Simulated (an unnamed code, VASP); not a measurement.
## One calculation of MgO, two programs

The input INCAR:

```
SYSTEM = MgO
PREC = Accurate
ENCUT = 600
EDIFF = 1E-6
ISMEAR = 0
SIGMA = 0.1
LREAL = .False.
LASPH = .True.
NELM = 80
ALGO = Normal
ISIF = 3
LWAVE = .False.
LCHARG = .False.
GGA = PE
IBRION = 2
NSW = 90
EDIFFG = -0.04
```

KPOINTS

```
regular mesh
0
Gamma
  6 6 2
  0 0 0
```

Contents of POSCAR:

```
MgO
1.0
    2.7140303300      0.0000000000      0.0000000000
   -1.3570151700      2.3504192200      0.0000000000
    0.0000000000      0.0000000000     10.4009428200
Mg O
4 4
Direct
    0.6666666700      0.3333333300      0.8771510100
    0.3333333300      0.6666666700      0.1228489900
    0.3333333300      0.6666666700      0.3771510100
    0.6666666700      0.3333333300      0.6228489900
    0.0000000000      0.0000000000      0.0000000000
    0.0000000000      0.0000000000      0.5000000000
    0.6666666700      0.3333333300      0.2500000000
    0.3333333300      0.6666666700      0.7500000000
```

Input for the unnamed code:

```yaml
crystal:
  lattice:
    - [2.71403033, 0.0, 0.0]
    - [-1.35701517, 2.35041922, 0.0]
    - [0.0, 0.0, 10.40094282]
  atoms:
    - { symbol: Mg, position: [0.66666667, 0.33333333, 0.87715101] }
    - { symbol: Mg, position: [0.33333333, 0.66666667, 0.12284899] }
    - { symbol: Mg, position: [0.33333333, 0.66666667, 0.37715101] }
    - { symbol: Mg, position: [0.66666667, 0.33333333, 0.62284899] }
    - { symbol: O, position: [0.0, 0.0, 0.0] }
    - { symbol: O, position: [0.0, 0.0, 0.5] }
    - { symbol: O, position: [0.66666667, 0.33333333, 0.25] }
    - { symbol: O, position: [0.33333333, 0.66666667, 0.75] }
basis:
  ecutwfc: 420
kpoints:
  mp_grid: { grid: [6, 6, 2] }
hamiltonian:
  xc: pbe
scf:
  occupations: { method: gaussian, width: 0.1 }
  lower_state_search: "off"
output:
  forces: true
  stress: true
  eigenvalues: true
relax:
  adjacent_minimum: "off"
  f_tol: 0.04
  max_steps: 70
  cell: { stress_tol: 0.4 }
```

Alike in both runs: task relaxation of cell and atoms; functional PBE; k mesh 6 × 6 × 2; occupations gaussian, width 0.1 eV; no spin polarisation.

|  | VASP | unnamed code |
| --- | --- | --- |
| version | VASP 6.6.1 | unnamed code |
| potentials or method | VASP PAW PBE potentials, release 64 (Mg, O), cutoff 600 eV | scalar-relativistic, plane waves, PAW |
| valence electrons in the cell | 32 | 64 |

VASP gave:

* gap on the k mesh at the Fermi level, each at its own relaxed structure (eV): 4.18
* relaxed volume (Å³/atom): 9.67
* relaxed cell length with the largest relative difference (Å): 10.066

Problem. Which values does the unnamed code return?

Solution. gap on the k mesh at the Fermi level, each at its own relaxed structure (eV): 4.17; relaxed volume (Å³/atom): 9.70; relaxed cell length with the largest relative difference (Å): 10.079.

VASP's potentials hold 32 valence electrons a cell and the unnamed code's 64, so a difference there can come from the potentials and not from the codes.

The k mesh is coarse, so the values compare programs but aren't converged. Noted on VASP's run: the volume moved by over 15 %.

Cost of the runs:

- unnamed code: 34 s of wall time on 1 thread of an Arm Neoverse N1, started by `dft run input.yaml --threads 1 --pin off --max-ram 2560MiB --backend cpu --events-out ev --progress --plain --runs-dir out`.

Each run was timed once on a host shared with other jobs, which can slow it. The unnamed code's time covers its whole relaxation, of 9 steps. The unnamed code was a development build. These times show the scale of the cost.
